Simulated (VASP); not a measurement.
# ZnSe (P1) in VASP: relaxation of the atoms with PBE

Aim: the relaxation of the atoms of ZnSe with PBE.

Program: VASP 6.6.1. These are calculated values, not measurements. Logs are shortened: lines on timing, memory, paths and dates and some standing lists are left out, and cuts for length are marked.

## 1. The cell of the first run

The typed cell holds 4 atoms: a = 4.108 Å, b = 4.108 Å, c = 6.070 Å, α = 90.00°, β = 90.00°, γ = 90.00°.

## 2. Relaxation of the atoms, PBE (atoms moved at random)

INCAR

```
SYSTEM = ZnSe
GGA = PE
ISMEAR = 0
SIGMA = 0.03
LWAVE = .False.
LCHARG = .False.
ISIF = 2
NSW = 120
PREC = Accurate
LASPH = .True.
LREAL = .False.
ALGO = Normal
EDIFF = 1E-7
NELM = 120
GGA_COMPAT = .False.
IBRION = 2
EDIFFG = -0.002
NELMIN = 4
ENCUT = 550
EFERMI = MIDGAP
KPAR = 4
```

KPOINTS

```
Automatic mesh
0
Gamma
  6 6 4
  0 0 0
```

POSCAR

```
ZnSe
1.0
    4.1077020000      0.0000000000      0.0000000000
    0.0000000000      4.1077020000      0.0000000000
    0.0000000000      0.0000000000      6.0703500000
Se Zn
2 2
Direct
    0.5102660000     -0.0061650000      0.7539080000
   -0.0273650000      0.5140520000      0.2494810000
    0.4928920000      0.4820800000      0.0026810000
   -0.0116890000      0.0031880000      0.0124670000
```

Potentials or basis: VASP PAW PBE potentials, release 64 (Se, Zn).

On the command line:

```
$ cat potpaw_PBE.64/Se/POTCAR potpaw_PBE.64/Zn/POTCAR > POTCAR
$ mpirun -np 4 vasp_std > vasp.out
```

OUTCAR:

```text
SYSTEM = ZnSe
   GGA = PE
   ISMEAR = 0
   ISIF = 2
   NSW = 120
   PREC = Accurate
   LASPH = .True.
   LREAL = .False.
   EDIFF = 1E-7
   NELM = 120
   IBRION = 2
   EDIFFG = -0.002
   NELMIN = 4
   ENCUT = 550
   EFERMI = MIDGAP

 ion  position               nearest neighbor table
   1  0.510  0.994  0.754-   3 2.51   4 2.51   3 2.59   4 2.66
   2  0.973  0.514  0.249-   4 2.47   3 2.48   4 2.55   3 2.61
   3  0.493  0.482  0.003-   2 2.48   1 2.51   1 2.59   2 2.61   4 2.83   4 2.86   4 2.95   4 2.98

   4  0.988  0.003  0.012-   2 2.47   1 2.51   2 2.55   1 2.66   3 2.83   3 2.86   3 2.95   3 2.98

  LATTYP: Found a simple tetragonal cell.
 ALAT       =     4.1077020000
 C/A-ratio  =     1.4777970749

  Lattice vectors:

 A1 = (   4.1077020000,   0.0000000000,   0.0000000000)
 A2 = (   0.0000000000,   4.1077020000,   0.0000000000)
 A3 = (   0.0000000000,   0.0000000000,   6.0703500000)

Analysis of symmetry for initial positions (statically):
=====================================================================
 Subroutine PRICEL returns:
 Original cell was already a primitive cell.

 Routine SETGRP: Setting up the symmetry group for a
 simple tetragonal supercell.

 Subroutine GETGRP returns: Found  1 space group operations
 (whereof  1 operations were pure point group operations)
 out of a pool of 16 trial point group operations.

The static configuration has the point symmetry C_1 .

Analysis of symmetry for dynamics (positions and initial velocities):
=====================================================================
 Subroutine PRICEL returns:
 Original cell was already a primitive cell.

 Routine SETGRP: Setting up the symmetry group for a
 simple tetragonal supercell.

 Subroutine GETGRP returns: Found  1 space group operations
 (whereof  1 operations were pure point group operations)
 out of a pool of 16 trial point group operations.

The dynamic configuration has the point symmetry C_1 .

 Subroutine INISYM returns: Found  1 space group operations
 (whereof  1 operations are pure point group operations),
 and found     1 'primitive' translations

----------------------------------------------------------------------------------------

                                     Primitive cell
[... 118 lines left out ...]
  volume/ion in A,a.u.               =      25.61       172.80
  Fermi-wavevector in a.u.,A,eV,Ry     =   1.155328  2.183253 18.160809  1.334782
  Thomas-Fermi vector in A             =   2.291957
   LORBIT       =      0    0 simple, 1 ext, 2 COOP (PROOUT), +10 PAW based schemes
   GGA     = PE    functional components
   LHFCALC =     F    Hartree Fock is set to
   AEXX    =    0.0000 exact exchange contribution
   IVDW    =     0    specifies the selected vdW correction
   LEPSILON=     F    determine dielectric tensor
   LRPA    =     F    only Hartree local field effects (RPA)

   CSHIFT  =0.1000    complex shift for real part using Kramers Kronig

   OMEGAMAX=  -1.0    maximum frequency
 conjugate gradient relaxation of ions
 non-spin polarized calculation
 Gauss-broadening in eV      SIGMA  =   0.03
  energy-cutoff  :      550.00
  volume of cell :      102.43
 maximum number of plane-waves:      3022
   NGX = 15   NGY = 15   NGZ = 23

--------------------------------------- Ionic step        1  -------------------------------------------

 number of electron      36.0000002 magnetization

 Free energy of the ion-electron system (eV)
  ---------------------------------------------------
  ext. energy  EPLUGINS =         0.00000000
  ---------------------------------------------------
  free energy    TOTEN  =       -11.37233402 eV

  energy without entropy =      -11.37233402  energy(sigma->0) =      -11.37233402

------------------------ aborting loop because EDIFF is reached ----------------------------------------

  FORCE on cell =-STRESS in cart. coord.  units (eV):
  Direction    XX          YY          ZZ          XY          YZ          ZX
  --------------------------------------------------------------------------------------
  -------------------------------------------------------------------------------------
  Total       -0.0522360      0.0846010     -0.0719696      0.0035806     -0.1607592      0.9118413
  in kB       -0.8170879      1.3233498     -1.1257660      0.0560093     -2.5146347     14.2632423
  external PRESSURE =      -0.2065014 kB  Pullay stress =       0.0000000 kB
[... 95 lines left out ...]
  FREE ENERGIE OF THE ION-ELECTRON SYSTEM (eV)
  ---------------------------------------------------
  free  energy   TOTEN  =       -11.4102897860 eV

  energy  without entropy=      -11.4102897860  energy(sigma->0) =      -11.41028979

[... ionic steps 4 to 15 ...]

--------------------------------------- Ionic step       16  -------------------------------------------

 number of electron      35.9999995 magnetization

------------------------ aborting loop because EDIFF is reached ----------------------------------------
[... 71 lines left out ...]
--------------------------------------- Ionic step       18  -------------------------------------------

 number of electron      35.9999995 magnetization

 Free energy of the ion-electron system (eV)
  ---------------------------------------------------
  ext. energy  EPLUGINS =         0.00000000
  ---------------------------------------------------
  free energy    TOTEN  =       -11.42584662 eV

  energy without entropy =      -11.42584662  energy(sigma->0) =      -11.42584662

 E-fermi :   1.6004     XC(G=0):  -8.6551

 val. band max:        0.6327900167   @ k =   0.0000   0.0000   0.0000
 cond. band min:       2.5679993046   @ k =   0.0000   0.0000   0.0000
 fundamental gap:      1.9352092879
 Fermi energy:         1.6003946606

 k-point     1 :       0.0000    0.0000    0.0000
  band No.  band energies     occupation
      1     -12.2548      2.00000
      2     -11.3317      2.00000
      3      -6.0693      2.00000
      4      -6.0615      2.00000
      5      -5.9874      2.00000
      6      -5.9873      2.00000
[... 589 lines left out ...]
     21       4.8015      0.00000
     22       6.5985      0.00000

 [... further k-points ...]

------------------------ aborting loop because EDIFF is reached ----------------------------------------

  FORCE on cell =-STRESS in cart. coord.  units (eV):
  Direction    XX          YY          ZZ          XY          YZ          ZX
  --------------------------------------------------------------------------------------
  -------------------------------------------------------------------------------------
  Total        0.0908873      0.0896893      0.1563992     -0.0000856     -0.0011749      0.0018443
  in kB        1.4216816      1.4029413      2.4464344     -0.0013388     -0.0183782      0.0288496
  external PRESSURE =       1.7570191 kB  Pullay stress =       0.0000000 kB
[... 19 lines left out ...]
  FREE ENERGIE OF THE ION-ELECTRON SYSTEM (eV)
  ---------------------------------------------------
  free  energy   TOTEN  =       -11.4258466218 eV

  energy  without entropy=      -11.4258466218  energy(sigma->0) =      -11.42584662

 reached required accuracy - stopping structural energy minimisation
```

OSZICAR:

```text
N       E                     dE             d eps       ncg     rms          rms(c)
DAV:   1     0.228386827895E+03    0.22839E+03   -0.17693E+04  3344   0.188E+03
DAV:   2     0.935040206379E+01   -0.21904E+03   -0.21399E+03  3458   0.363E+02
DAV:   3    -0.116128677617E+02   -0.20963E+02   -0.20711E+02  4034   0.112E+02
DAV:   4    -0.120388292908E+02   -0.42596E+00   -0.42556E+00  3596   0.158E+01
[... 16 lines left out ...]
DAV:   1    -0.114258443138E+02   -0.30310E-07   -0.19924E-03  3344   0.310E-01    0.836E-03
DAV:   2    -0.114258469383E+02   -0.26245E-05   -0.29894E-05  4100   0.348E-02    0.319E-03
DAV:   3    -0.114258467909E+02    0.14735E-06   -0.28114E-07  3384   0.503E-03    0.224E-03
DAV:   4    -0.114258466581E+02    0.13280E-06   -0.12243E-07  2446   0.495E-03    0.818E-04
DAV:   5    -0.114258466218E+02    0.36321E-07   -0.42448E-08  1828   0.518E-03
  18 F= -.11425847E+02 E0= -.11425847E+02  d E =-.232662E-05
```

Run time: 5.1 min. Hardware: 4 MPI ranks of Intel Xeon Platinum 8259CL at 2.50GHz (Skylake/Cascade Lake), shared host; peak memory 0.34 GiB.

What came out:

```yaml
Free_energy: -11.4258 eV
Energy_gained_by_relaxing: 13.4 meV/atom
Ionic_steps: 18
Pressure_after_relaxing: 0.2 GPa
Band_gap_on_the_k_mesh: 1.94 eV
```

Stress tensor (GPa, compression positive):
```
0.14 0.00 0.00
0.00 0.14 0.00
0.00 0.00 0.24
```

The path:
```csv
step,energy change (eV),largest force (eV/Å),pressure (GPa)
1,0.0000,0.4509,-0.02
2,-0.0270,0.2767,-0.06
3,-0.0380,0.2704,-0.01
4,-0.0457,0.1578,0.11
5,-0.0478,0.1176,0.23
6,-0.0498,0.0812,0.23
7,-0.0521,0.0655,0.22
8,-0.0521,0.0748,0.22
9,-0.0530,0.0439,0.18
10,-0.0530,0.0466,0.17
11,-0.0534,0.0214,0.16
12,-0.0534,0.0186,0.16
13,-0.0535,0.0105,0.18
14,-0.0535,0.0089,0.19
15,-0.0535,0.0091,0.19
16,-0.0535,0.0063,0.18
17,-0.0535,0.0042,0.18
18,-0.0535,0.0011,0.18
```

Final structure:
```yaml
crystal:
  lattice:
    - [4.10770, 0.00000, 0.00000]
    - [0.00000, 4.10770, 0.00000]
    - [0.00000, 0.00000, 6.07035]
  atoms:
    - { symbol: Se, position: [0.49109, 0.99828, 0.75925] }
    - { symbol: Se, position: [0.99095, 0.49838, 0.25002] }
    - { symbol: Zn, position: [0.49098, 0.49821, 0.00464] }
    - { symbol: Zn, position: [0.99108, 0.99828, 0.00462] }
```

Caveat: the cell differs from its parent crystal (atoms moved at random).
